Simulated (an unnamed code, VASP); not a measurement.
## Ga3H5 in VASP and in the unnamed code

```
CELL_PARAMETERS angstrom
4.56722 0.00000 0.00000
-2.28361 3.95533 0.00000
0.00000 0.00000 5.32992
ATOMIC_POSITIONS crystal
Ga 0.33333 0.66667 0.50000
Ga 0.66667 0.33333 0.50000
Ga 0.00000 0.00000 0.00000
H 0.33333 0.66667 0.92349
H 0.66667 0.33333 0.92349
H 0.66667 0.33333 0.07651
H 0.33333 0.66667 0.07651
H 0.00000 0.00000 0.50000
```

Alike in both runs: functional PBE; k mesh 12 × 12 × 8; occupations gaussian, width 0.1 eV; no spin polarisation.

The unnamed code relaxed the structure, and its values are those at the end. VASP's run is a single point on that final structure, the one shown.

```csv
,VASP,unnamed code
version,VASP 6.6.1,unnamed code
potentials or method,"VASP PAW PBE potentials, release 64 (Ga_d, H)","scalar-relativistic, plane waves, PAW"
plane-wave cutoff (eV),520,420
valence electrons in the cell,44,44
```

```csv
,VASP,unnamed code,unnamed code less VASP
gap on the k mesh at the Fermi level (eV),none,none,-
pressure (GPa),0.0,0.0,+0.02
```

A gap of «none» marks a metal or a gap that the smearing closes.

Cost of the runs:

- unnamed code: 98 s of wall time on 1 thread of an Intel Xeon at 2.8 GHz (Skylake/Cascade Lake), started by `dft run input.yaml --threads 1 --pin off --max-ram 2560MiB --backend cpu --events-out ev --progress --plain --runs-dir out`.

Each run was timed once on a shared host, so it is rough. The unnamed code's time covers its whole relaxation, of 7 steps. The unnamed code was a development build. These times show the scale of the cost.
